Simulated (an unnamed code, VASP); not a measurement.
**Two plane-wave programs on CrO2**

```
Cr O
1.0
     2.59923    0.00000    0.00000
    -1.29962    2.25100    0.00000
     0.00000    0.00000   28.81477
Cr O
1 2
Direct
  0.33333 0.66667 0.31234
  0.66667 0.33333 0.35208
  0.66667 0.33333 0.27260
```

Alike in both runs: task single point; functional LDA; k mesh 12 × 12 × 1; no spin polarisation.

|  | VASP | unnamed code |
| --- | --- | --- |
| version | VASP 6.6.1 | unnamed code |
| potentials or method | VASP PAW LDA potentials, release 64 (Cr_sv, O) | plane waves, PAW |
| plane-wave cutoff (eV) | 520 | 420 |
| occupations | gaussian, width 0.01 eV | fixed |
| valence electrons in the cell | 26 | 26 |

|  | VASP | unnamed code | unnamed code less VASP |
| --- | --- | --- | --- |
| gap on the k mesh at the Fermi level (eV) | 0.39 | 0.40 | +0.009 |
| rms of the force components (eV/Å) | 0.172 | 0.209 | +0.0373 |

LDA's correlation is that of Perdew and Zunger in VASP and of Perdew and Wang (1992) in the unnamed code. Atom by atom the forces differ by 0.037 eV/Å (rms over components).

How long it took:

|  | VASP | unnamed code |
| --- | --- | --- |
| wall time | not given | 3.8 s |
| run on | 1 core | 2 threads |
| processor | Intel Xeon 6975P-C (Granite Rapids) | AMD EPYC 7R13 (Zen 3) |
| launch command | `mpirun -np 1 vasp_std > vasp.out` | `dft run input.yaml --threads 2 --pin off --max-ram 29491MiB --backend cpu --events-out ev --progress --plain --runs-dir out` |

Each time is that of a single run on a host shared with other jobs, which can slow it. A time includes anything else that the run computed. The unnamed code was a development build.
